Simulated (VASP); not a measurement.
# LiH: single point with r2SCAN

LiH:

```
Li H
1.0
     0.00000    2.14242    2.14242
     2.14242    0.00000    2.14242
     2.14242    2.14242    0.00000
Li H
1 1
Direct
  0.75000 0.75000 0.75000
  0.50000 0.50000 0.50000
```

| Property | Result |
| --- | --- |
| Program | VASP 6.6.1 |
| Task | single point |
| Functional | r2SCAN |
| Potentials or basis | VASP PAW PBE potentials, release 64 (Li_sv, H) |
| Cutoff | 520 eV |
| k mesh | 10 × 10 × 10 |
| Occupations | gaussian, width 0.02 eV |
| Spin | no spin polarisation |

```json
{"Band gap on the k mesh": "4.83 eV (least direct gap 5.86 eV)"}
```

Levels at points of the mesh, in eV from the valence-band top:
| k point | band 1 | band 2 | band 3 | band 4 | band 5 | band 6 |
| --- | --- | --- | --- | --- | --- | --- |
| (0.00, 0.00, 0.00) | -44.68 | -3.66 | 14.19 | 18.94 | 18.94 | 18.94 |
| (0.50, 0.00, 0.00) | -44.66 | -1.03 | 4.83 | 16.30 | 16.30 | 17.41 |
| (0.50, 0.50, 0.00) | -44.65 | -0.30 | 7.88 | 10.82 | 11.59 | 11.59 |

It took 28 s on 1 thread of Intel(R) Xeon(R) Platinum 8375C CPU @ 2.90GHz (Ice Lake), with other jobs on the host, peak memory 0.13 GiB.

 A k mesh can miss the band edges.
